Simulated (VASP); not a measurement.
# Ta (P6_3/mmc) in VASP: settings compared, part 2 of 2

VASP 6.6.1. The steps go on from the part before.

**3. Single point, PBE**

This run uses another cell than the first one, of 18.73 Å³/atom.

Contents of INCAR:

```
SYSTEM = Ta
PREC = Accurate
ENCUT = 500
EDIFF = 1E-6
ISMEAR = 0
SIGMA = 0.1
LREAL = .FALSE.
LASPH = .TRUE.
NELM = 120
ALGO = Normal
ISIF = 2
LWAVE = .FALSE.
LCHARG = .FALSE.
GGA = PE
NBANDS = 18
GGA_COMPAT = .FALSE.
```

Contents of KPOINTS:

```
Automatic mesh
0
G
  30 30 20
  0 0 0
```

Contents of POSCAR:

```
Ta
1.0
    2.9002948622      0.0000000000      0.0000000000
   -1.4501474311      2.5117290291      0.0000000000
    0.0000000000      0.0000000000      5.1425298927
Ta
2
Direct
    0.0000000000      0.0000000000      0.0000000000
    0.3333333333      0.6666666667      0.5000000000
```

Potentials or basis: VASP PAW PBE potentials, release 64 (Ta_pv).

The run is started by

```bash
cat potpaw_PBE.64/Ta_pv/POTCAR > POTCAR
mpirun -np 1 vasp_std > vasp.out
```

OUTCAR:

```text
SYSTEM = Ta
   PREC = Accurate
   ENCUT = 500
   EDIFF = 1E-6
   ISMEAR = 0
   LREAL = .FALSE.
   LASPH = .TRUE.
   NELM = 120
   ISIF = 2
   GGA = PE

 ion  position               nearest neighbor table
   1  0.000  0.000  0.000-   2 3.07   2 3.07   2 3.07   2 3.07   2 3.07   2 3.07
   2  0.333  0.667  0.500-   1 3.07   1 3.07   1 3.07   1 3.07   1 3.07   1 3.07

  LATTYP: Found a hexagonal cell.
 ALAT       =     2.9002948622
 C/A-ratio  =     1.7731058865

  Lattice vectors:

 A1 = (   2.9002948622,   0.0000000000,   0.0000000000)
 A2 = (  -1.4501474311,   2.5117290291,   0.0000000000)
 A3 = (   0.0000000000,   0.0000000000,   5.1425298927)

Analysis of symmetry for initial positions (statically):
=====================================================================
 Subroutine PRICEL returns:
 Original cell was already a primitive cell.

 Routine SETGRP: Setting up the symmetry group for a
 hexagonal supercell.

 Subroutine GETGRP returns: Found 24 space group operations
 (whereof 12 operations were pure point group operations)
 out of a pool of 24 trial point group operations.

The static configuration has the point symmetry D_3h.
 The point group associated with its full space group is D_6h.

Analysis of symmetry for dynamics (positions and initial velocities):
=====================================================================
 Subroutine PRICEL returns:
 Original cell was already a primitive cell.

 Routine SETGRP: Setting up the symmetry group for a
 hexagonal supercell.

 Subroutine GETGRP returns: Found 24 space group operations
 (whereof 12 operations were pure point group operations)
 out of a pool of 24 trial point group operations.

The dynamic configuration has the point symmetry D_3h.
 The point group associated with its full space group is D_6h.

 Subroutine INISYM returns: Found 24 space group operations
 (whereof 12 operations are pure point group operations),
 and found     1 'primitive' translations

----------------------------------------------------------------------------------------
[... 113 lines left out ...]
     AMIX_MAG =   1.60;   BMIX_MAG =  1.00
  volume/ion in A,a.u.               =      18.73       126.40
  Fermi-wavevector in a.u.,A,eV,Ry     =   1.370940  2.590701 25.571833  1.879477
  Thomas-Fermi vector in A             =   2.496681
   LORBIT       =      0    0 simple, 1 ext, 2 COOP (PROOUT), +10 PAW based schemes
   GGA     = PE    functional components
   LHFCALC =     F    Hartree Fock is set to
   AEXX    =    0.0000 exact exchange contribution
   IVDW    =     0    specifies the selected vdW correction
   LEPSILON=     F    determine dielectric tensor
   LRPA    =     F    only Hartree local field effects (RPA)
 non-spin polarized calculation
 Gauss-broadening in eV      SIGMA  =   0.10
  energy-cutoff  :      500.00
  volume of cell :       37.46
 maximum number of plane-waves:       967
 NGX is ok and might be reduce to    24

 number of electron      22.0000003 magnetization

 Free energy of the ion-electron system (eV)
  ---------------------------------------------------
  ext. energy  EPLUGINS =         0.00000000
  ---------------------------------------------------
  free energy    TOTEN  =       -23.07198789 eV

  energy without entropy =      -23.05936063  energy(sigma->0) =      -23.06567426

 E-fermi :   5.5913     XC(G=0): -12.4069

 val. band max:        5.5912299715   @ k =   0.1000   0.0333   0.3500
 cond. band min:       5.5934003499   @ k =   0.2667   0.1000   0.4000
 fundamental gap:      0.0021703784
 Fermi energy:         5.5912843928

 k-point     1 :       0.0000    0.0000    0.0000
  band No.  band energies     occupation
      1     -28.9619      2.00000
      2     -28.1296      2.00000
      3     -28.0272      2.00000
      4     -28.0272      2.00000
      5     -27.9421      2.00000
      6     -27.9421      2.00000
[... 481 lines left out ...]
      5     -28.1758      2.00000
      6     -28.0694      2.00000
[... 10 lines left out ...]
     17      11.1322      0.00000
     18      13.6000      0.00000

 [... further k-points ...]

------------------------ aborting loop because EDIFF is reached ----------------------------------------

  FORCE on cell =-STRESS in cart. coord.  units (eV):
  Direction    XX          YY          ZZ          XY          YZ          ZX
  --------------------------------------------------------------------------------------
  -------------------------------------------------------------------------------------
  Total        0.0339991      0.0339991      0.0276510      0.0000000     -0.0000000      0.0000000
  in kB        1.4540742      1.4540742      1.1825761      0.0000000     -0.0000000      0.0000000
  external PRESSURE =       1.3635748 kB  Pullay stress =       0.0000000 kB

 VOLUME and BASIS-vectors are now :
 -----------------------------------------------------------------------------
  energy-cutoff  :      500.00
  volume of cell :       37.46
      direct lattice vectors                 reciprocal lattice vectors
     2.900294862  0.000000000  0.000000000     0.344792529  0.199066059  0.000000000
    -1.450147431  2.511729029  0.000000000     0.000000000  0.398132119  0.000000000
     0.000000000  0.000000000  5.142529893     0.000000000  0.000000000  0.194456818

 POSITION                                       TOTAL-FORCE (eV/Angst)
 -----------------------------------------------------------------------------------
      0.00000      0.00000      0.00000        -0.000000      0.000000      0.000000
     -0.00000      1.67449      2.57126         0.000000      0.000000      0.000000
 -----------------------------------------------------------------------------------
    total drift:                                0.000000     -0.000000     -0.000000

  FREE ENERGIE OF THE ION-ELECTRON SYSTEM (eV)
  ---------------------------------------------------
  free  energy   TOTEN  =       -23.0719878881 eV

  energy  without entropy=      -23.0593606317  energy(sigma->0) =      -23.06567426
```

OSZICAR:

```text
N       E                     dE             d eps       ncg     rms          rms(c)
DAV:   1     0.169312712522E+03    0.16931E+03   -0.12228E+04 36036   0.121E+03
DAV:   2    -0.197445768343E+02   -0.18906E+03   -0.18599E+03 44840   0.351E+02
DAV:   3    -0.239667814977E+02   -0.42222E+01   -0.41709E+01 42830   0.497E+01
DAV:   4    -0.239976487263E+02   -0.30867E-01   -0.30829E-01 41238   0.453E+00
DAV:   5    -0.239978822915E+02   -0.23357E-03   -0.23355E-03 40526   0.371E-01    0.177E+01
DAV:   6    -0.232953057533E+02    0.70258E+00   -0.76024E-01 40098   0.765E+00    0.859E+00
DAV:   7    -0.230746785699E+02    0.22063E+00   -0.66589E-01 41524   0.678E+00    0.512E-01
DAV:   8    -0.230720158785E+02    0.26627E-02   -0.10164E-02 39684   0.868E-01    0.142E-01
DAV:   9    -0.230719999962E+02    0.15882E-04   -0.30172E-04 42232   0.145E-01    0.552E-02
DAV:  10    -0.230719906218E+02    0.93744E-05   -0.30782E-05 43946   0.401E-02    0.661E-03
DAV:  11    -0.230719887460E+02    0.18757E-05   -0.24593E-06 33032   0.110E-02    0.431E-03
DAV:  12    -0.230719878881E+02    0.85795E-06   -0.20008E-07 18766   0.457E-03
   1 F= -.23071988E+02 E0= -.23065674E+02  d E =-.126273E-01
```

stdout:

```text
POSCAR found type information on POSCAR Ta
 POSCAR found :  1 types and       2 ions
 scaLAPACK will be used
 LDA part: xc-table for (Slater+PW92), standard interpolation
 POSCAR, INCAR and KPOINTS ok, starting setup
 FFT: planning ... GRIDC
 FFT: planning ... GRID_SOFT
 FFT: planning ... GRID
 WAVECAR not read
 entering main loop
```

It took 7.1 min on 1 thread of Oxide Virtual Turin-like, shared host; peak memory 0.55 GiB.

Results:

- Free energy: -23.0720 eV
- Pressure: 0.1 GPa
- Band gap on the k mesh: zero (bands 11 and 12 overlap by 2.20 eV)

Levels at points of the mesh, in eV from the Fermi level:
```
           k point  band 8  band 9  band 10  band 11  band 12  band 13  band 14  band 15
(0.00, 0.00, 0.00)   -4.89   -0.51    -0.07     0.61     0.61     1.18     1.18     2.96
(0.50, 0.00, 0.00)   -3.83   -3.32    -0.47    -0.33     0.53     0.84     5.58     6.42
(0.00, 0.00, 0.50)   -6.34   -1.14    -1.14     0.65     0.65     0.65     0.65     4.43
(0.50, 0.00, 0.50)   -4.32   -2.27    -2.27     1.49     1.49     2.60     2.60     5.57
```

Caveat: spin-orbit coupling is left out, which moves the levels of the heavy elements.

**4. Single point, PBEsol**

Contents of INCAR:

```
PREC = Accurate
ENCUT = 500
EDIFF = 1E-6
ISMEAR = 0
SIGMA = 0.1
LREAL = False
LASPH = True
NELM = 120
ALGO = Normal
ISIF = 2
LWAVE = False
LCHARG = True
GGA = PS
LELF = True
LVHAR = True
NBANDS = 54
GGA_COMPAT = False
```

Contents of KPOINTS:

```
Automatic mesh
0
Gamma
  18 18 3
```

Contents of POSCAR:

```
Ta
1.0
    2.9436225088      0.0000000000      0.0000000000
   -1.4718112544      2.5492518718      0.0000000000
    0.0000000000      0.0000000000     20.0280268319
Ta
8
Direct
    0.0000000000      0.0000000000      0.0000000000
    0.3333333333      0.6666666667      0.1250000000
    0.0000000000      0.0000000000      0.2500000000
    0.6666666667      0.3333333333      0.3750000000
    0.0000000000      0.0000000000      0.5000000000
    0.3333333333      0.6666666667      0.6250000000
    0.0000000000      0.0000000000      0.7500000000
    0.6666666667      0.3333333333      0.8750000000
```

The run is started by

```bash
cat potpaw_PBE.64/Ta_pv/POTCAR > POTCAR
mpirun -np 1 vasp_std > vasp.out
```

Run time: 12 min. Hardware: 1 thread of Oxide Virtual Turin-like, shared host; peak memory 0.5 GiB.

Results (log left out):

```
Free energy            : -98.1448 eV
Pressure               : -6.3 GPa
Band gap on the k mesh : zero (bands 44 and 45 overlap by 1.10 eV)
```

Stress tensor (GPa, compression positive):
```
-6.49  0.00  0.00
 0.00 -6.49  0.00
 0.00  0.00 -5.98
```

Levels at points of the mesh, in eV from the Fermi level:
```tsv
k point	band 42	band 43	band 44	band 45	band 46	band 47
(0.00, 0.00, 0.00)	0.36	0.45	0.45	0.48	0.48	0.48
(0.50, 0.00, 0.00)	0.35	0.35	0.50	0.55	0.99	0.99
```

Caveat: the cell stands under tension; the PAW data sets were made with another functional, which shifts forces and pressure a little; spin-orbit coupling is left out, which moves the levels of the heavy elements.

**5. Overview**

```csv
level,cell,k mesh,gap on the mesh (eV),pressure (GPa)
PBE,"a = 2.942, b = 2.942, c = 4.805 Å, angles 90.0, 90.0, 120.0°, 2 atoms, atomic positions A",6 × 6 × 4,none,7.9
PBE,"a = 2.900, b = 2.900, c = 5.143 Å, angles 90.0, 90.0, 120.0°, 2 atoms, atomic positions A",30 × 30 × 20,none,0.1
PBEsol,"a = 2.944, b = 2.944, c = 20.028 Å, angles 90.0, 90.0, 120.0°, 8 atoms, atomic positions B",18 × 18 × 3,none,-6.3
```

Alike in all rows: task single point; potentials or basis VASP PAW PBE potentials, release 64 (Ta_pv); no spin polarisation; cutoff (eV) 500; smearing gaussian 0.1 eV.

Caveats: some runs use coarse meshes; spin-orbit coupling is left out, which moves the levels of the heavy elements; the cell stands under tension (at least some runs); the PAW data sets were made with another functional, which shifts forces and pressure a little (at least some runs).

Total energies depend on the potentials used, so only differences within one code and one set of settings carry meaning.

The gap in the log of VASP goes by the Fermi energy; the results here count the filled bands.